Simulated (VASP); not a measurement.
# SiGe in VASP: a series of runs, part 2 of 2

VASP 6.6.1. The steps go on from the part before.

## (3) Single point, PBE+D3(BJ)

Input file INCAR:

```
  PREC = Accurate
  ENCUT = 410
  EDIFF = 1E-6
  ISMEAR = 0
  SIGMA = 0.1
  LREAL = F
  LASPH = T
  NELM = 120
  ALGO = Normal
  ISIF = 2
  LWAVE = F
  LCHARG = F
  LDIPOL = T
  IDIPOL = 3
  DIPOL = 0.5 0.5 0.373
  GGA = PE
  IVDW = 12
  NBANDS = 26
  GGA_COMPAT = F
  NELMDL = -8
```

Input file KPOINTS:

```
regular mesh
0
Gamma
  9 9 1
```

Input file POSCAR:

```
SiGe
1.0
    3.9206516688      0.0000000000      0.0000000000
   -1.9603258344      3.3953839446      0.0000000000
    0.0000000000      0.0000000000     18.6760188852
Si Ge
2 2
Direct
    0.3333333333      0.6666666667      0.2724354411
    0.0000000000      1.0000000000      0.5057833226
    0.6666666667      0.3333333333      0.2409507094
    0.3333333333      0.6666666667      0.4742985910
```

Potentials or basis: VASP PAW PBE potentials, release 64 (Si, Ge_d).

Run with:

```sh
$ cat potpaw_PBE.64/Si/POTCAR potpaw_PBE.64/Ge_d/POTCAR > POTCAR
$ mpirun -np 1 vasp_std > vasp.out
```

OUTCAR:

```text
PREC = Accurate
   ENCUT = 410
   EDIFF = 1E-6
   ISMEAR = 0
   LREAL = F
   LASPH = T
   NELM = 120
   ISIF = 2
   GGA = PE
   IVDW = 12
   NELMDL = -8
 IVDW          = 12

 ion  position               nearest neighbor table
   1  0.333  0.667  0.272-   3 2.34   3 2.34   3 2.34
   2  0.000  0.000  0.506-   4 2.34   4 2.34   4 2.34
   3  0.667  0.333  0.241-   1 2.34   1 2.34   1 2.34
   4  0.333  0.667  0.474-   2 2.34   2 2.34   2 2.34

  LATTYP: Found a hexagonal cell.
 ALAT       =     3.9206516688
 C/A-ratio  =     4.7634986382

  Lattice vectors:

 A1 = (   3.9206516688,   0.0000000000,   0.0000000000)
 A2 = (  -1.9603258344,   3.3953839446,   0.0000000000)
 A3 = (   0.0000000000,   0.0000000000,  18.6760188852)

Analysis of symmetry for initial positions (statically):
=====================================================================
 Subroutine PRICEL returns:
 Original cell was already a primitive cell.

 Routine SETGRP: Setting up the symmetry group for a
 hexagonal supercell.

 Subroutine GETGRP returns: Found  6 space group operations
 (whereof  6 operations were pure point group operations)
 out of a pool of 24 trial point group operations.

The static configuration has the point symmetry C_3v.

Analysis of symmetry for dynamics (positions and initial velocities):
=====================================================================
 Subroutine PRICEL returns:
 Original cell was already a primitive cell.

 Routine SETGRP: Setting up the symmetry group for a
 hexagonal supercell.

 Subroutine GETGRP returns: Found  6 space group operations
 (whereof  6 operations were pure point group operations)
 out of a pool of 24 trial point group operations.

The dynamic configuration has the point symmetry C_3v.

 Subroutine INISYM returns: Found  6 space group operations
 (whereof  6 operations are pure point group operations),
 and found     1 'primitive' translations

----------------------------------------------------------------------------------------

                                     Primitive cell

  volume of cell :     248.6174

  direct lattice vectors                    reciprocal lattice vectors
     3.920651669  0.000000000  0.000000000     0.255059639  0.147258751  0.000000000
    -1.960325834  3.395383945  0.000000000     0.000000000  0.294517503  0.000000000
     0.000000000  0.000000000 18.676018885     0.000000000  0.000000000  0.053544602

  length of vectors
     3.920651669  3.920651669 18.676018885     0.294517503  0.294517503  0.053544602

  position of ions in fractional coordinates (direct lattice)
     0.333333333  0.666666667  0.272435441
     0.000000000  0.000000000  0.505783323
     0.666666667  0.333333333  0.240950709
     0.333333333  0.666666667  0.474298591

  ion indices of the primitive-cell ions
   primitive index   ion index
                 1           1
                 2           2
                 3           3
                 4           4

----------------------------------------------------------------------------------------

 KPOINTS: regular mesh
[... 31 lines left out ...]
  0.222222  0.111111  0.000000     12.000000
  0.333333  0.111111  0.000000     12.000000
  0.444444  0.111111  0.000000      6.000000
  0.222222  0.222222  0.000000      6.000000
  0.333333  0.222222  0.000000     12.000000
  0.333333  0.333333  0.000000      2.000000
   k-points           NKPTS =     12   k-points in BZ     NKDIM =     12   number of bands    NBANDS=     26
   number of dos      NEDOS =    301   number of ions     NIONS =      4
   total plane-waves  NPLWV =  98784
   dimension x,y,z NGX =    28 NGY =   28 NGZ =  126
   dimension x,y,z NGXF=    56 NGYF=   56 NGZF=  252
   ions per type =               2   2
   NGX,Y,Z   is equivalent  to a cutoff of  11.87, 11.87, 11.22 a.u.
   NGXF,Y,Z  is equivalent  to a cutoff of  23.75, 23.75, 22.43 a.u.
 SYSTEM =  unknown system
   PREC   = accura    normal or accurate (medium, high low for compatibility)
   ISTART =      0    job   : 0-new  1-cont  2-samecut
   ICHARG =      2    charge: 1-file 2-atom 10-const
   ISPIN  =      1    spin polarized calculation?
   LNONCOLLINEAR =      F non collinear calculations
   LSORBIT =      F    spin-orbit coupling
   LASPH  =      T    aspherical Exc in radial PAW
   ENCUT  =  410.0 eV  30.13 Ry    5.49 a.u.   6.47  6.47 30.83*2*pi/ulx,y,z
   NELM   =    120;   NELMIN=  2; NELMDL= -8     # of ELM steps
   EDIFF  = 0.1E-05   stopping-criterion for ELM
   LREAL  =      F    real-space projection
   EDIFFG = 0.1E-04   stopping-criterion for IOM
   NSW    =      0    number of steps for IOM
   IBRION =     -1    ionic relax: 0-MD 1-quasi-New 2-CG
   NFREE  =      0    steps in history (QN), initial steepest desc. (CG)
   ISIF   =      2    stress and relaxation
   ISYM   =      2    0-nonsym 1-usesym 2-fastsym
   POTIM  = 0.5000    time-step for ionic-motion
   TEBEG  =    0.0;   TEEND  =   0.0 temperature during run
   PSTRESS=    0.0 pullay stress
   NELECT =      36.0000    total number of electrons
   NUPDOWN=      -1.0000    fix difference up-down
   EMIN   =  10.00;   EMAX   =-10.00  energy-range for DOS
   EFERMI =   0.00;   METHOD = LEGACY
   ISMEAR =     0;   SIGMA  =   0.10  broadening in eV -4-tet -1-fermi 0-gaus
   EFERMI_NEDOS =   21; number of points for ismear=-14 and -15
   IALGO  =     38    algorithm
   IMIX   =      4    mixing-type and parameters
     AMIX     =   0.40;   BMIX     =  1.00
     AMIX_MAG =   1.60;   BMIX_MAG =  1.00
  volume/ion in A,a.u.               =      62.15       419.44
  Fermi-wavevector in a.u.,A,eV,Ry     =   0.859670  1.624541 10.055151  0.739033
  Thomas-Fermi vector in A             =   1.977060
   LORBIT       =      0    0 simple, 1 ext, 2 COOP (PROOUT), +10 PAW based schemes
   GGA     = PE    functional components
   LHFCALC =     F    Hartree Fock is set to
   AEXX    =    0.0000 exact exchange contribution
   IVDW    =    12    specifies the selected vdW correction
   LEPSILON=     F    determine dielectric tensor
   LRPA    =     F    only Hartree local field effects (RPA)
 non-spin polarized calculation
 Gauss-broadening in eV      SIGMA  =   0.10
  energy-cutoff  :      410.00
  volume of cell :      248.62
 maximum number of plane-waves:      4741
 NGX is ok and might be reduce to    28
   NGX = 13   NGY = 13   NGZ = 61

 dipolmoment           0.000000      0.000000     -0.012250 electrons x Angstroem

 number of electron      35.9999979 magnetization

 dipolmoment           0.000000      0.000000      0.007885 electrons x Angstroem

 Free energy of the ion-electron system (eV)
  ---------------------------------------------------
  ext. energy  EPLUGINS =         0.00000000
  ---------------------------------------------------
  free energy    TOTEN  =       -17.64785410 eV

  energy without entropy =      -17.64509506  energy(sigma->0) =      -17.64647458

 E-fermi :  -1.1782     XC(G=0):  -4.3115

 val. band max:       -1.1880413429   @ k =   0.3333   0.3333   0.0000
 cond. band min:      -1.1682745189   @ k =   0.3333   0.3333   0.0000
 fundamental gap:      0.0197668240
 Fermi energy:        -1.1781579242

 k-point     1 :       0.0000    0.0000    0.0000
  band No.  band energies     occupation
      1     -25.5885      2.00000
      2     -25.5555      2.00000
      3     -25.5555      2.00000
      4     -25.5486      2.00000
      5     -25.5185      2.00000
      6     -25.5185      2.00000
[... 337 lines left out ...]
     25       5.2817      0.00000
     26       5.3520      0.00000

------------------------ aborting loop because EDIFF is reached ----------------------------------------

 vacuum level on the upper side and lower side of the slab       (xc-potential included)        -0.079        -0.155

 Edisp (eV)   -0.90277

 E8    (eV) :    -0.3987

  FORCE on cell =-STRESS in cart. coord.  units (eV):
  Direction    XX          YY          ZZ          XY          YZ          ZX
  --------------------------------------------------------------------------------------
  -------------------------------------------------------------------------------------
  Total      -0.18274    -0.18274    -1.40440    -0.00000     0.00000    -0.00000
  in kB      -1.17762    -1.17762    -9.05047    -0.00000     0.00000    -0.00000
  external pressure =       -3.80 kB  Pullay stress =        0.00 kB

 VOLUME and BASIS-vectors are now :
 -----------------------------------------------------------------------------
  energy-cutoff  :      410.00
  volume of cell :      248.62
      direct lattice vectors                 reciprocal lattice vectors
     3.920651669  0.000000000  0.000000000     0.255059639  0.147258751  0.000000000
    -1.960325834  3.395383945  0.000000000     0.000000000  0.294517503  0.000000000
     0.000000000  0.000000000 18.676018885     0.000000000  0.000000000  0.053544602

 POSITION                                       TOTAL-FORCE (eV/Angst)
 -----------------------------------------------------------------------------------
     -0.00000      2.26359      5.08801        -0.000000      0.000000      0.313565
      0.00000      0.00000      9.44602        -0.000000      0.000000     -0.025683
      1.96033      1.13179      4.50000         0.000000     -0.000000      0.017884
     -0.00000      2.26359      8.85801         0.000000      0.000000     -0.305766
 -----------------------------------------------------------------------------------
    total drift:                               -0.000000     -0.000000      0.001972

  FREE ENERGIE OF THE ION-ELECTRON SYSTEM (eV)
  ---------------------------------------------------
  free  energy   TOTEN  =       -18.5506210380 eV

  energy  without entropy=      -18.5478619973  energy(sigma->0) =      -18.54924152

 vacuum level on the upper side and lower side of the slab         3.347         3.298
```

OSZICAR:

```text
N       E                     dE             d eps       ncg     rms          rms(c)
DAV:   1     0.227122375065E+03    0.22712E+03   -0.15889E+04   746   0.155E+03
DAV:   2     0.134542883210E+02   -0.21367E+03   -0.20710E+03   730   0.373E+02
DAV:   3    -0.169770075731E+02   -0.30431E+02   -0.30284E+02   920   0.128E+02
[... 16 lines left out ...]
DAV:  20    -0.176477955591E+02   -0.10955E-03   -0.42403E-06   558   0.548E-03    0.136E-03
DAV:  21    -0.176478464689E+02   -0.50910E-04   -0.40447E-06   546   0.406E-03    0.596E-04
DAV:  22    -0.176478514901E+02   -0.50213E-05   -0.20224E-07   564   0.158E-03    0.235E-04
DAV:  23    -0.176478535663E+02   -0.20762E-05   -0.89906E-08   490   0.965E-04    0.112E-04
DAV:  24    -0.176478541026E+02   -0.53634E-06   -0.22132E-08   548   0.579E-04
   1 F= -.18550621E+02 E0= -.18549242E+02  d E =-.275904E-02
```

stdout:

```text
POSCAR found type information on POSCAR SiGe
 POSCAR found :  2 types and       4 ions
 scaLAPACK will be used
 LDA part: xc-table for (Slater+PW92), standard interpolation
 POSCAR, INCAR and KPOINTS ok, starting setup
 FFT: planning ... GRIDC
 FFT: planning ... GRID_SOFT
 FFT: planning ... GRID
 WAVECAR not read
 entering main loop
```

It took 1.7 min on 1 thread of Intel Xeon 8481C, shared host; peak memory 0.32 GiB.

What came out:

- Free energy: -18.5506 eV
- Largest force: 0.314 eV/Å
- Band gap on the k mesh: 0.02 eV
- Dispersion energy per atom: -0.226 eV

Forces in eV/Å, atoms in the order of the input:
```
Si   0.000  0.000  0.314
Si   0.000  0.000 -0.026
Ge   0.000  0.000  0.018
Ge   0.000  0.000 -0.306
```

Caveat: semilocal functionals underestimate gaps, and a narrow one can read as zero.
